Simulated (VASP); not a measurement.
# K (P6_3/mmc) in VASP: further runs

Runs on K. Level: PBEsol. Tasks: single point.

Program: VASP 6.6.1. These are calculated values, not measurements. Logs are shortened: lines on timing, memory, paths and dates and some standing lists are left out, and cuts for length are marked.

## 1. The cell of the first run

The structure is hexagonal, space group P6_3/mmc (No. 194). The conventional cell has a = 3.704 Å, b = 3.704 Å, c = 6.001 Å, α = 90.00°, β = 90.00°, γ = 120.00°. K (site symmetry -6m2) has 12 K at 3.68 to 3.70 Å within 4.8 Å.

This isn't the form of K at room conditions, which is bcc.

## 2. Single point, PBEsol (35.66 Å³/atom)

Contents of INCAR:

```
  ALGO = Normal
  EDIFF = 1E-6
  ENCUT = 500
  GGA = PS
  GGA_COMPAT = F
  ISIF = 2
  ISMEAR = -1
  LASPH = T
  LCHARG = T
  LELF = T
  LREAL = F
  LVHAR = T
  LWAVE = F
  NBANDS = 16
  NELM = 120
  PREC = Accurate
  SIGMA = 0.05
```

Contents of KPOINTS:

```
k-points
0
Gamma
  10 10 5
```

Contents of POSCAR:

```
K
1.0
    3.7044862346      0.0000000000      0.0000000000
   -1.8522431173      3.2081791871      0.0000000000
    0.0000000000      0.0000000000      6.0012677001
K
2
Direct
    0.3333333333      0.6666666667      0.2500000000
    0.6666666667      0.3333333333      0.7500000000
```

Potentials or basis: VASP PAW PBE potentials, release 64 (K_sv).

Run with:

```
$ cat potpaw_PBE.64/K_sv/POTCAR > POTCAR
$ mpirun -np 1 vasp_std > vasp.out
```

OUTCAR:

```text
EDIFF = 1E-6
   ENCUT = 500
   GGA = PS
   ISIF = 2
   ISMEAR = -1
   LASPH = T
   LREAL = F
   NELM = 120
   PREC = Accurate

 ion  position               nearest neighbor table
   1  0.333  0.667  0.250-   2 3.68   2 3.68   2 3.68   2 3.68   2 3.68   2 3.68
   2  0.667  0.333  0.750-   1 3.68   1 3.68   1 3.68   1 3.68   1 3.68   1 3.68

  LATTYP: Found a hexagonal cell.
 ALAT       =     3.7044862346
 C/A-ratio  =     1.6200000000

  Lattice vectors:

 A1 = (   3.7044862346,   0.0000000000,   0.0000000000)
 A2 = (  -1.8522431173,   3.2081791871,   0.0000000000)
 A3 = (   0.0000000000,   0.0000000000,   6.0012677001)

Analysis of symmetry for initial positions (statically):
=====================================================================
 Subroutine PRICEL returns:
 Original cell was already a primitive cell.

 Routine SETGRP: Setting up the symmetry group for a
 hexagonal supercell.

 Subroutine GETGRP returns: Found 24 space group operations
 (whereof 12 operations were pure point group operations)
 out of a pool of 24 trial point group operations.

The static configuration has the point symmetry D_3d.
 The point group associated with its full space group is D_6h.

Analysis of symmetry for dynamics (positions and initial velocities):
=====================================================================
 Subroutine PRICEL returns:
 Original cell was already a primitive cell.

 Routine SETGRP: Setting up the symmetry group for a
 hexagonal supercell.

 Subroutine GETGRP returns: Found 24 space group operations
 (whereof 12 operations were pure point group operations)
 out of a pool of 24 trial point group operations.

The dynamic configuration has the point symmetry D_3d.
 The point group associated with its full space group is D_6h.

 Subroutine INISYM returns: Found 24 space group operations
 (whereof 12 operations are pure point group operations),
 and found     1 'primitive' translations

----------------------------------------------------------------------------------------

                                     Primitive cell

  volume of cell :      71.3230

  direct lattice vectors                    reciprocal lattice vectors
     3.704486235  0.000000000  0.000000000     0.269942966  0.155851644  0.000000000
[... 82 lines left out ...]
   LSORBIT =      F    spin-orbit coupling
   LASPH  =      T    aspherical Exc in radial PAW
   ENCUT  =  500.0 eV  36.75 Ry    6.06 a.u.   6.75  6.75 10.94*2*pi/ulx,y,z
   NELM   =    120;   NELMIN=  2; NELMDL= -5     # of ELM steps
   EDIFF  = 0.1E-05   stopping-criterion for ELM
   LREAL  =      F    real-space projection
   EDIFFG = 0.1E-04   stopping-criterion for IOM
   NSW    =      0    number of steps for IOM
   IBRION =     -1    ionic relax: 0-MD 1-quasi-New 2-CG
   NFREE  =      0    steps in history (QN), initial steepest desc. (CG)
   ISIF   =      2    stress and relaxation
   ISYM   =      2    0-nonsym 1-usesym 2-fastsym
   POTIM  = 0.5000    time-step for ionic-motion
   TEBEG  =    0.0;   TEEND  =   0.0 temperature during run
   PSTRESS=    0.0 pullay stress
   NELECT =      18.0000    total number of electrons
   NUPDOWN=      -1.0000    fix difference up-down
   EMIN   =  10.00;   EMAX   =-10.00  energy-range for DOS
   EFERMI =   0.00;   METHOD = LEGACY
   ISMEAR =    -1;   SIGMA  =   0.05  broadening in eV -4-tet -1-fermi 0-gaus
   EFERMI_NEDOS =   21; number of points for ismear=-14 and -15
   IALGO  =     38    algorithm
   IMIX   =      4    mixing-type and parameters
     AMIX     =   0.40;   BMIX     =  1.00
     AMIX_MAG =   1.60;   BMIX_MAG =  1.00
  volume/ion in A,a.u.               =      35.66       240.66
  Fermi-wavevector in a.u.,A,eV,Ry     =   1.034560  1.955035 14.562519  1.070315
  Thomas-Fermi vector in A             =   2.168861
   LORBIT       =      0    0 simple, 1 ext, 2 COOP (PROOUT), +10 PAW based schemes
   GGA     = PS    functional components
   LHFCALC =     F    Hartree Fock is set to
   AEXX    =    0.0000 exact exchange contribution
   IVDW    =     0    specifies the selected vdW correction
   LEPSILON=     F    determine dielectric tensor
   LRPA    =     F    only Hartree local field effects (RPA)
 non-spin polarized calculation
  energy-cutoff  :      500.00
  volume of cell :       71.32
 maximum number of plane-waves:      1828
 NGX is ok and might be reduce to    28

 number of electron      17.9999997 magnetization

 Free energy of the ion-electron system (eV)
  ---------------------------------------------------
  ext. energy  EPLUGINS =         0.00000000
  ---------------------------------------------------
  free energy    TOTEN  =        -1.09918071 eV

  energy without entropy =       -1.08155661  energy(sigma->0) =       -1.09036866

 E-fermi :   2.1999     XC(G=0):  -7.8839

 val. band max:        2.1991216728   @ k =   0.2000   0.2000   0.4000
 cond. band min:       2.2083565044   @ k =   0.0000   0.0000   0.0000
 fundamental gap:      0.0092348316
 Fermi energy:         2.1998685310

 k-point     1 :       0.0000    0.0000    0.0000
  band No.  band energies     occupation
      1     -29.8530      2.00000
      2     -29.7601      2.00000
      3     -13.7906      2.00000
      4     -13.1890      2.00000
      5     -13.1890      2.00000
      6     -13.1058      2.00000
[... 433 lines left out ...]
      3     -13.7176      2.00000
      4     -13.6175      2.00000
      5     -13.4211      2.00000
      6     -13.3355      2.00000
[... 8 lines left out ...]
     15       6.4356      0.00000
     16       8.7598      0.00000

 [... further k-points ...]

------------------------ aborting loop because EDIFF is reached ----------------------------------------

  FORCE on cell =-STRESS in cart. coord.  units (eV):
  Direction    XX          YY          ZZ          XY          YZ          ZX
  --------------------------------------------------------------------------------------
  -------------------------------------------------------------------------------------
  Total        4.0296322      4.0296322      4.0090882      0.0000000     -0.0000000      0.0000000
  in kB       90.5203832     90.5203832     90.0588909      0.0000000     -0.0000000      0.0000000
  external PRESSURE =      90.3665525 kB  Pullay stress =       0.0000000 kB

 VOLUME and BASIS-vectors are now :
 -----------------------------------------------------------------------------
  energy-cutoff  :      500.00
  volume of cell :       71.32
      direct lattice vectors                 reciprocal lattice vectors
     3.704486235  0.000000000  0.000000000     0.269942966  0.155851644  0.000000000
    -1.852243117  3.208179187  0.000000000     0.000000000  0.311703288  0.000000000
     0.000000000  0.000000000  6.001267700     0.000000000  0.000000000  0.166631460

 POSITION                                       TOTAL-FORCE (eV/Angst)
 -----------------------------------------------------------------------------------
     -0.00000      2.13879      1.50032         0.000000      0.000000      0.000000
      1.85224      1.06939      4.50095        -0.000000      0.000000      0.000000
 -----------------------------------------------------------------------------------
    total drift:                                0.000000     -0.000000      0.000000

  FREE ENERGIE OF THE ION-ELECTRON SYSTEM (eV)
  ---------------------------------------------------
  free  energy   TOTEN  =        -1.0991807133 eV

  energy  without entropy=       -1.0815566064  energy(sigma->0) =       -1.09036866
```

OSZICAR:

```text
N       E                     dE             d eps       ncg     rms          rms(c)
DAV:   1     0.119734430396E+03    0.11973E+03   -0.83479E+03  1344   0.969E+02
DAV:   2     0.645837178165E+01   -0.11328E+03   -0.10981E+03  1728   0.297E+02
DAV:   3    -0.101925763332E+01   -0.74776E+01   -0.74615E+01  2576   0.521E+01
DAV:   4    -0.111750151165E+01   -0.98244E-01   -0.98144E-01  1632   0.628E+00
DAV:   5    -0.112042658808E+01   -0.29251E-02   -0.29249E-02  2224   0.651E-01    0.716E+00
DAV:   6    -0.109977600162E+01    0.20651E-01   -0.31990E-02  1600   0.157E+00    0.478E+00
DAV:   7    -0.110148414234E+01   -0.17081E-02   -0.63649E-02  2080   0.183E+00    0.419E-01
DAV:   8    -0.109915190094E+01    0.23322E-02   -0.12929E-02  1792   0.988E-01    0.129E-01
DAV:   9    -0.109917712848E+01   -0.25228E-04   -0.81564E-04  2176   0.166E-01    0.725E-02
DAV:  10    -0.109918162963E+01   -0.45011E-05   -0.99808E-06  1792   0.223E-02    0.554E-03
DAV:  11    -0.109918071333E+01    0.91630E-06   -0.11779E-06  1400   0.863E-03
   1 F= -.10991807E+01 E0= -.10903687E+01  d E =-.176241E-01
```

stdout:

```text
POSCAR found type information on POSCAR K
 POSCAR found :  1 types and       2 ions
 scaLAPACK will be used
 -----------------------------------------------------------------------------
|                                                                             |
|                                                                             |
|     You enforced a specific xc type in the INCAR file but a different       |
|     I HOPE YOU KNOW WHAT YOU ARE DOING!                                     |
|                                                                             |
 -----------------------------------------------------------------------------

 LDA part: xc-table for (Slater+PW92), standard interpolation
 POSCAR, INCAR and KPOINTS ok, starting setup
 FFT: planning ... GRIDC
 FFT: planning ... GRID_SOFT
 FFT: planning ... GRID
 WAVECAR not read
 entering main loop
```

It took 28 s on 1 thread of Intel Xeon 8481C, shared host; peak memory 0.19 GiB.

Results:

| Item | Value |
| --- | --- |
| Free energy | -1.0992 eV |
| Pressure | 9.0 GPa |
| Band gap on the k mesh | zero (bands 9 and 10 overlap by 2.31 eV) |

Caveat: the cell stands under pressure; the PAW data sets were made with another functional, which shifts forces and pressure a little.

## 3. Single point, PBEsol

This run uses another cell than the first one, of 28.53 Å³/atom.

Contents of INCAR:

```
SYSTEM = K
ALGO = Normal
EDIFF = 1E-6
ENCUT = 500
GGA = PS
GGA_COMPAT = .False.
ISIF = 2
ISMEAR = -1
ISYM = 0
LASPH = .True.
LCHARG = .True.
LELF = .True.
LREAL = .False.
LVHAR = .True.
LWAVE = .False.
NBANDS = 16
NELM = 120
PREC = Accurate
SIGMA = 0.05
```

Contents of KPOINTS:

```
k-points
0
Gamma
  10 10 5
  0 0 0
```

Contents of POSCAR:

```
K
1.0
    3.4389403882      0.0000000000      0.0000000000
   -1.7194701941      2.9782097382      0.0000000000
    0.0000000000      0.0000000000      5.5710834288
K
2
Direct
    0.3333333333      0.6666666667      0.2500000000
    0.6666666667      0.3333333333      0.7500000000
```

Potentials or basis: VASP PAW PBE potentials, release 64 (K_sv).

Run with:

```
$ cat potpaw_PBE.64/K_sv/POTCAR > POTCAR
$ mpirun -np 1 vasp_std > vasp.out
```

It took 2.4 min on 1 thread of Intel Xeon 8481C, shared host; peak memory 0.29 GiB.

Results (log left out):

```
Free energy            : 0.0038 eV
Pressure               : 16.3 GPa
Band gap on the k mesh : zero (bands 9 and 10 overlap by 2.21 eV)
```

Stress tensor (GPa, compression positive):
```
16.18  0.00  0.00
 0.00 16.18  0.00
 0.00  0.00 16.67
```

Levels at points of the mesh, in eV from the Fermi level:
| k point | band 7 | band 8 | band 9 | band 10 | band 11 | band 12 |
| --- | --- | --- | --- | --- | --- | --- |
| (0.00, 0.00, 0.00) | -15.32 | -15.30 | -3.50 | -0.20 | 2.05 | 4.33 |
| (0.50, 0.00, 0.00) | -15.58 | -15.45 | 0.13 | 0.31 | 0.62 | 1.72 |
| (0.00, 0.50, 0.00) | -15.58 | -15.45 | 0.13 | 0.31 | 0.62 | 1.72 |
| (0.50, 0.50, 0.00) | -15.58 | -15.45 | 0.13 | 0.31 | 0.62 | 1.72 |

Caveat: the cell stands under pressure; the PAW data sets were made with another functional, which shifts forces and pressure a little.

The gap in the log of VASP goes by the Fermi energy; the results here count the filled bands.